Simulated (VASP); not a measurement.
Set up this calculation in VASP 6.6.1, as the native input.

```yaml
Task: single point
Functional: PBEsol
Potentials_or_basis: VASP PAW PBE potentials, release 64 (Y_sv)
Cutoff: 520 eV
k_mesh: 24 × 24 × 12
Occupations: gaussian, width 0.15 eV
Spin: no spin polarisation
Dipole_correction: no
Further_INCAR_settings: ALGO = Fast; EDIFF = 1e-07; NBANDS = 18
```

The structure of Y lies in POSCAR:

```
Y
1.0
    3.3853927547      0.0000000000      0.0000000000
   -1.6926963773      2.9318361274      0.0000000000
    0.0000000000      0.0000000000      6.3076818175
Y
2
Direct
    0.3333333333      0.6666666667      0.2500000000
    0.6666666667      0.3333333333      0.7500000000
```

This cell differs from its parent crystal: ratio of the length along z to the lengths across it x 1.2, volume and fractional coordinates fixed.

One way to write it, as run:

INCAR

```
SYSTEM = Y
PREC     = Accurate       ! precision mode
ENCUT    = 520            ! plane-wave cutoff, eV
EDIFF    = 1E-7           ! SCF threshold, eV
ISMEAR   = 0              ! smearing method
SIGMA    = 0.15           ! smearing width, eV
LREAL    = .FALSE.        ! projectors in reciprocal space
LASPH    = .TRUE.         ! aspherical terms in the spheres
NELM     = 100            ! most SCF steps
ALGO     = Fast           ! electronic algorithm
ISIF     = 2              ! what is computed and relaxed
LWAVE    = .FALSE.        ! write WAVECAR
LCHARG   = .FALSE.        ! write CHGCAR
GGA      = PS             ! functional
NBANDS   = 18             ! bands
```

KPOINTS

```
Automatic mesh
0
G
  24 24 12
  0 0 0
```

Potentials or basis: VASP PAW PBE potentials, release 64 (Y_sv).

Run with:

```bash
$ cat potpaw_PBE.64/Y_sv/POTCAR > POTCAR
$ mpirun -np 1 vasp_std > vasp.out
```

It gave:

| Item | Value |
| --- | --- |
| Pressure | 0.1 GPa |
| Band gap on the k mesh | zero (bands 11 and 12 overlap by 0.60 eV) |

Caveat: the stress differs along the axes, from -6 to 3 GPa; the PAW data sets were made with another functional, which shifts forces and pressure a little.

Run time: 6.8 min on 1 thread of Intel(R) Xeon(R) 6975P-C (Granite Rapids), with other jobs on the host, peak memory 0.55 GiB.
